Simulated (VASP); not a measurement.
# Y3F2 (Pm-3m) in VASP: single point with PBE

Aim: the single point of Y3F2 with PBE.

All numbers are computed with VASP 6.6.1; they aren't measurements. Logs are shortened: lines on timing, memory, paths and dates and some standing lists are left out, and cuts for length are marked.

## Step 1: The cell of the first run

The structure is cubic, space group Pm-3m (No. 221). The conventional cell has a = 4.863 Å, b = 4.863 Å, c = 4.863 Å, α = 90.00°, β = 90.00°, γ = 90.00°. Y (site symmetry 4/mmm) has 2 F at 2.43 Å within 3.2 Å. Within 4.5 Å of F (site symmetry m-3m) lie 12 Y at 3.44 Å and 8 F at 4.21 Å. Within 3.2 Å of F (site symmetry m-3m) lie 6 Y at 2.43 Å.

The cell was generated, and may not be a known phase.

## Step 2: Single point, PBE

The input, INCAR:

```
PREC = Accurate ; ENCUT = 600
EDIFF = 1E-6 ; ISMEAR = 0
SIGMA = 0.2 ; LREAL = F
LASPH = T ; NELM = 120
ALGO = Normal ; ISIF = 2
LWAVE = F ; LCHARG = F
GGA = PE ; NBANDS = 32
GGA_COMPAT = F
```

The input, KPOINTS:

```
regular mesh
0
Gamma
  4 4 4
```

The input, POSCAR:

```
Y3F2
1.0
    4.8628332418      0.0000000000      0.0000000000
    0.0000000000      4.8628332418      0.0000000000
    0.0000000000      0.0000000000      4.8628332418
Y F
3 2
Direct
    0.5000000000      0.0000000000      0.0000000000
    0.0000000000      0.5000000000      0.0000000000
    0.0000000000      0.0000000000      0.5000000000
    0.5000000000      0.5000000000      0.5000000000
    0.0000000000      0.0000000000      0.0000000000
```

Potentials or basis: VASP PAW PBE potentials, release 64 (Y_sv, F).

On the command line:

```console
cat potpaw_PBE.64/Y_sv/POTCAR potpaw_PBE.64/F/POTCAR > POTCAR
mpirun -np 1 vasp_std > vasp.out
```

OUTCAR:

```text
PREC = Accurate
   ENCUT = 600
   EDIFF = 1E-6
   ISMEAR = 0
   LREAL = F
   LASPH = T
   NELM = 120
   ISIF = 2
   GGA = PE

 ion  position               nearest neighbor table
   1  0.500  0.000  0.000-   5 2.43   5 2.43   2 3.44   3 3.44   2 3.44   2 3.44   3 3.44   3 3.44
                             3 3.44   2 3.44
   2  0.000  0.500  0.000-   5 2.43   5 2.43   1 3.44   3 3.44   1 3.44   3 3.44   3 3.44   3 3.44
                             1 3.44   1 3.44
   3  0.000  0.000  0.500-   5 2.43   5 2.43   1 3.44   1 3.44   2 3.44   2 3.44   2 3.44   2 3.44
                             1 3.44   1 3.44
   4  0.500  0.500  0.500-
   5  0.000  0.000  0.000-   1 2.43   2 2.43   3 2.43   3 2.43   2 2.43   1 2.43

  LATTYP: Found a simple cubic cell.
 ALAT       =     4.8628332418

  Lattice vectors:

 A1 = (   4.8628332418,   0.0000000000,   0.0000000000)
 A2 = (   0.0000000000,   4.8628332418,   0.0000000000)
 A3 = (   0.0000000000,   0.0000000000,   4.8628332418)

Analysis of symmetry for initial positions (statically):
=====================================================================
 Subroutine PRICEL returns:
 Original cell was already a primitive cell.

 Routine SETGRP: Setting up the symmetry group for a
 simple cubic supercell.

 Subroutine GETGRP returns: Found 48 space group operations
 (whereof 48 operations were pure point group operations)
 out of a pool of 48 trial point group operations.

The static configuration has the point symmetry O_h .

Analysis of symmetry for dynamics (positions and initial velocities):
=====================================================================
 Subroutine PRICEL returns:
 Original cell was already a primitive cell.

 Routine SETGRP: Setting up the symmetry group for a
 simple cubic supercell.

 Subroutine GETGRP returns: Found 48 space group operations
 (whereof 48 operations were pure point group operations)
 out of a pool of 48 trial point group operations.

The dynamic configuration has the point symmetry O_h .

 Subroutine INISYM returns: Found 48 space group operations
 (whereof 48 operations are pure point group operations),
 and found     1 'primitive' translations

----------------------------------------------------------------------------------------

                                     Primitive cell

  volume of cell :     114.9921

  direct lattice vectors                    reciprocal lattice vectors
     4.862833242  0.000000000  0.000000000     0.205641434  0.000000000  0.000000000
     0.000000000  4.862833242  0.000000000     0.000000000  0.205641434  0.000000000
     0.000000000  0.000000000  4.862833242     0.000000000  0.000000000  0.205641434

  length of vectors
     4.862833242  4.862833242  4.862833242     0.205641434  0.205641434  0.205641434

  position of ions in fractional coordinates (direct lattice)
     0.500000000  0.000000000  0.000000000
     0.000000000  0.500000000  0.000000000
     0.000000000  0.000000000  0.500000000
     0.500000000  0.500000000  0.500000000
     0.000000000  0.000000000  0.000000000

  ion indices of the primitive-cell ions
   primitive index   ion index
                 1           1
                 2           2
                 3           3
                 4           4
                 5           5

----------------------------------------------------------------------------------------

 KPOINTS: regular mesh

Automatic generation of k-mesh.
 Grid dimensions read from file:
 generate k-points for:    4    4    4

 Generating k-lattice:

  Cartesian coordinates                     Fractional coordinates (reciprocal lattice)
     0.051410358  0.000000000  0.000000000     0.250000000  0.000000000  0.000000000
     0.000000000  0.051410358  0.000000000     0.000000000  0.250000000  0.000000000
     0.000000000  0.000000000  0.051410358     0.000000000  0.000000000  0.250000000

  Length of vectors
     0.051410358  0.051410358  0.051410358

  Shift w.r.t. Gamma in fractional coordinates (k-lattice)
     0.000000000  0.000000000  0.000000000

 Subroutine IBZKPT returns following result:
 ===========================================

 Found     10 irreducible k-points:

 Following reciprocal coordinates:
            Coordinates               Weight
  0.000000  0.000000  0.000000      1.000000
  0.250000  0.000000  0.000000      6.000000
  0.500000  0.000000  0.000000      3.000000
  0.250000  0.250000  0.000000     12.000000
  0.500000  0.250000  0.000000     12.000000
  0.500000  0.500000  0.000000      3.000000
  0.250000  0.250000  0.250000      8.000000
  0.500000  0.250000  0.250000     12.000000
  0.500000  0.500000  0.250000      6.000000
  0.500000  0.500000  0.500000      1.000000
   k-points           NKPTS =     10   k-points in BZ     NKDIM =     10   number of bands    NBANDS=     32
   number of dos      NEDOS =    301   number of ions     NIONS =      5
   total plane-waves  NPLWV =  64000
   dimension x,y,z NGX =    40 NGY =   40 NGZ =   40
   dimension x,y,z NGXF=    80 NGYF=   80 NGZF=   80
   ions per type =               3   2
   NGX,Y,Z   is equivalent  to a cutoff of  13.67, 13.67, 13.67 a.u.
   NGXF,Y,Z  is equivalent  to a cutoff of  27.35, 27.35, 27.35 a.u.
 SYSTEM =  unknown system
   PREC   = accura    normal or accurate (medium, high low for compatibility)
   ISTART =      0    job   : 0-new  1-cont  2-samecut
   ICHARG =      2    charge: 1-file 2-atom 10-const
   ISPIN  =      1    spin polarized calculation?
   LNONCOLLINEAR =      F non collinear calculations
   LSORBIT =      F    spin-orbit coupling
   LASPH  =      T    aspherical Exc in radial PAW
   ENCUT  =  600.0 eV  44.10 Ry    6.64 a.u.   9.71  9.71  9.71*2*pi/ulx,y,z
   NELM   =    120;   NELMIN=  2; NELMDL= -5     # of ELM steps
   EDIFF  = 0.1E-05   stopping-criterion for ELM
   LREAL  =      F    real-space projection
   EDIFFG = 0.1E-04   stopping-criterion for IOM
   NSW    =      0    number of steps for IOM
   IBRION =     -1    ionic relax: 0-MD 1-quasi-New 2-CG
   NFREE  =      0    steps in history (QN), initial steepest desc. (CG)
   ISIF   =      2    stress and relaxation
   ISYM   =      2    0-nonsym 1-usesym 2-fastsym
   POTIM  = 0.5000    time-step for ionic-motion
   TEBEG  =    0.0;   TEEND  =   0.0 temperature during run
   PSTRESS=    0.0 pullay stress
   NELECT =      47.0000    total number of electrons
   NUPDOWN=      -1.0000    fix difference up-down
   EMIN   =  10.00;   EMAX   =-10.00  energy-range for DOS
   EFERMI =   0.00;   METHOD = LEGACY
   ISMEAR =     0;   SIGMA  =   0.20  broadening in eV -4-tet -1-fermi 0-gaus
   EFERMI_NEDOS =   21; number of points for ismear=-14 and -15
   IALGO  =     38    algorithm
   IMIX   =      4    mixing-type and parameters
     AMIX     =   0.40;   BMIX     =  1.00
     AMIX_MAG =   1.60;   BMIX_MAG =  1.00
  volume/ion in A,a.u.               =      23.00       155.20
  Fermi-wavevector in a.u.,A,eV,Ry     =   1.214930  2.295886 20.082960  1.476056
  Thomas-Fermi vector in A             =   2.350334
   LORBIT       =      0    0 simple, 1 ext, 2 COOP (PROOUT), +10 PAW based schemes
   GGA     = PE    functional components
   LHFCALC =     F    Hartree Fock is set to
   AEXX    =    0.0000 exact exchange contribution
   IVDW    =     0    specifies the selected vdW correction
   LEPSILON=     F    determine dielectric tensor
   LRPA    =     F    only Hartree local field effects (RPA)
 non-spin polarized calculation
 Gauss-broadening in eV      SIGMA  =   0.20
  energy-cutoff  :      600.00
  volume of cell :      114.99
 maximum number of plane-waves:      3887
 NGX is ok and might be reduce to    40

 number of electron      46.9999968 magnetization

 Free energy of the ion-electron system (eV)
  ---------------------------------------------------
  ext. energy  EPLUGINS =         0.00000000
  ---------------------------------------------------
  free energy    TOTEN  =       -27.43072984 eV

  energy without entropy =      -27.32796203  energy(sigma->0) =      -27.37934593

 E-fermi :   3.2308     XC(G=0):  -9.4916

 val. band max:        3.1492920883   @ k =   0.5000   0.5000   0.2500
 cond. band min:       3.3307163787   @ k =   0.5000   0.5000   0.0000
 fundamental gap:      0.1814242904
 Fermi energy:         3.2308059294

 k-point     1 :       0.0000    0.0000    0.0000
  band No.  band energies     occupation
      1     -39.9371      2.00000
      2     -39.8159      2.00000
      3     -39.8159      2.00000
      4     -24.2879      2.00000
      5     -20.2788      2.00000
      6     -20.2788      2.00000
[... 24 lines left out ...]
     31       7.1325      0.00000
     32       7.1325      0.00000

 k-point     2 :       0.2500    0.0000    0.0000
  band No.  band energies     occupation
      1     -39.9215      2.00000
      2     -39.8307      2.00000
      3     -39.8158      2.00000
      4     -24.3764      2.00000
      5     -20.2384      2.00000
      6     -20.2384      2.00000
[... 24 lines left out ...]
     31       6.2948      0.00000
     32       6.6832      0.00000

 k-point     3 :       0.5000    0.0000    0.0000
  band No.  band energies     occupation
      1     -39.8968      2.00000
      2     -39.8544      2.00000
      3     -39.8157      2.00000
      4     -24.4593      2.00000
      5     -20.1889      2.00000
      6     -20.1889      2.00000
[... 24 lines left out ...]
     31       5.6875      0.00000
     32       6.1431      0.00000

 k-point     4 :       0.2500    0.2500    0.0000
  band No.  band energies     occupation
      1     -39.9075      2.00000
      2     -39.8351      2.00000
      3     -39.8243      2.00000
      4     -24.4636      2.00000
      5     -20.1952      2.00000
      6     -20.0826      2.00000
[... 164 lines left out ...]
     31       5.8164      0.00000
     32       6.5711      0.00000

 k-point     9 :       0.5000    0.5000    0.2500
  band No.  band energies     occupation
      1     -39.8550      2.00000
      2     -39.8539      2.00000
      3     -39.8539      2.00000
      4     -24.7101      2.00000
      5     -20.0791      2.00000
      6     -20.0034      2.00000
[... 24 lines left out ...]
     31       6.0420      0.00000
     32       6.7828      0.00000

 k-point    10 :       0.5000    0.5000    0.5000
  band No.  band energies     occupation
      1     -39.8537      2.00000
      2     -39.8537      2.00000
      3     -39.8537      2.00000
      4     -24.7892      2.00000
      5     -20.0722      2.00000
      6     -20.0722      2.00000
[... 24 lines left out ...]
     31       6.9789      0.00000
     32       6.9876      0.00000

------------------------ aborting loop because EDIFF is reached ----------------------------------------

  FORCE on cell =-STRESS in cart. coord.  units (eV):
  Direction    XX          YY          ZZ          XY          YZ          ZX
  --------------------------------------------------------------------------------------
  -------------------------------------------------------------------------------------
  Total        0.2420672      0.2420672      0.2420672      0.0000000      0.0000000     -0.0000000
  in kB        3.3727056      3.3727056      3.3727056      0.0000000      0.0000000     -0.0000000
  external PRESSURE =       3.3727056 kB  Pullay stress =       0.0000000 kB

 VOLUME and BASIS-vectors are now :
 -----------------------------------------------------------------------------
  energy-cutoff  :      600.00
  volume of cell :      114.99
      direct lattice vectors                 reciprocal lattice vectors
     4.862833242  0.000000000  0.000000000     0.205641434  0.000000000  0.000000000
     0.000000000  4.862833242  0.000000000     0.000000000  0.205641434  0.000000000
     0.000000000  0.000000000  4.862833242     0.000000000  0.000000000  0.205641434

 POSITION                                       TOTAL-FORCE (eV/Angst)
 -----------------------------------------------------------------------------------
      2.43142      0.00000      0.00000         0.000000      0.000000      0.000000
      0.00000      2.43142      0.00000         0.000000      0.000000      0.000000
      0.00000      0.00000      2.43142         0.000000      0.000000      0.000000
      2.43142      2.43142      2.43142         0.000000      0.000000      0.000000
      0.00000      0.00000      0.00000         0.000000      0.000000      0.000000
 -----------------------------------------------------------------------------------
    total drift:                                0.000000      0.000000     -0.000000

  FREE ENERGIE OF THE ION-ELECTRON SYSTEM (eV)
  ---------------------------------------------------
  free  energy   TOTEN  =       -27.4307298356 eV

  energy  without entropy=      -27.3279620333  energy(sigma->0) =      -27.37934593
```

It took 56 s on 1 thread of Intel Xeon (Emerald Rapids), shared host; peak memory 0.26 GiB.

Results:

| Item | Value |
| --- | --- |
| Free energy | -27.4307 eV |
| Pressure | 0.3 GPa |
| Band gap on the k mesh | zero (an odd number of electrons rules out a gap without spin polarisation) |

The gap in the log of VASP goes by the Fermi energy; the results here count the filled bands.